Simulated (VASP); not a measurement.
Wanted: the native input for a VASP 6.6.1 run.

```yaml
Task: single point
Functional: r2SCAN
Potentials_or_basis: VASP PAW PBE potentials, release 64 (Ir)
Cutoff: 520 eV
k_mesh: 24 × 24 × 12
Occupations: gaussian, width 0.15 eV
Spin: no spin polarisation
Dipole_correction: no
Further_INCAR_settings: ALGO = Normal; EDIFF = 1e-06; NBANDS = 16
```

The system is Ir.

```
Ir
1.0
     2.58915    0.00000    0.00000
    -1.29457    2.24227    0.00000
     0.00000    0.00000    5.03901
Ir
2
Direct
  0.66667 0.33333 0.75000
  0.33333 0.66667 0.25000
```

This isn't the form of Ir at room conditions, which is fcc.

This cell differs from its parent crystal: ratio of the length along z to the lengths across it x 1.2, volume and fractional coordinates fixed.

The input as run:

POSCAR

```
Ir
1.0
    2.5891457279      0.0000000000      0.0000000000
   -1.2945728639      2.2422659744      0.0000000000
    0.0000000000      0.0000000000      5.0390107936
Ir
2
Direct
    0.6666666667      0.3333333333      0.7500000000
    0.3333333333      0.6666666667      0.2500000000
```

INCAR.step1

```
PREC = Accurate
ENCUT = 520
ISMEAR = 0
SIGMA = 0.15
LREAL = F
LASPH = T
NELM = 60
NBANDS = 16
GGA = PE
ALGO = Normal
EDIFF = 1E-4
LWAVE = T
LCHARG = F
```

INCAR.step2

```
PREC = Accurate
ENCUT = 520
EDIFF = 1E-6
ISMEAR = 0
SIGMA = 0.15
LREAL = F
LASPH = T
NELM = 60
ALGO = Normal
ISIF = 2
LWAVE = F
LCHARG = F
METAGGA = R2SCAN
LMIXTAU = T
NBANDS = 16
ISTART = 1
```

KPOINTS

```
Automatic mesh
0
Gamma
  24 24 12
```

Potentials or basis: VASP PAW PBE potentials, release 64 (Ir).

The run is started by

```sh
$ cat potpaw_PBE.64/Ir/POTCAR > POTCAR
$ cp INCAR.step1 INCAR
$ mpirun -np 1 vasp_std > vasp.out
$ cp INCAR.step2 INCAR
$ mpirun -np 1 vasp_std > vasp.out
```

It gave:

* Pressure: 8.7 GPa
* Band gap on the k mesh: zero (bands 9 and 10 overlap by 3.62 eV)

Caveat: the stress differs along the axes, from -36 to 31 GPa; the PAW data sets were made with another functional, which shifts forces and pressure a little; spin-orbit coupling is left out, which moves the levels of the heavy elements.

Run time: 13 min on 1 thread of Intel Xeon 8259CL, with other jobs on the host, peak memory 0.29 GiB.
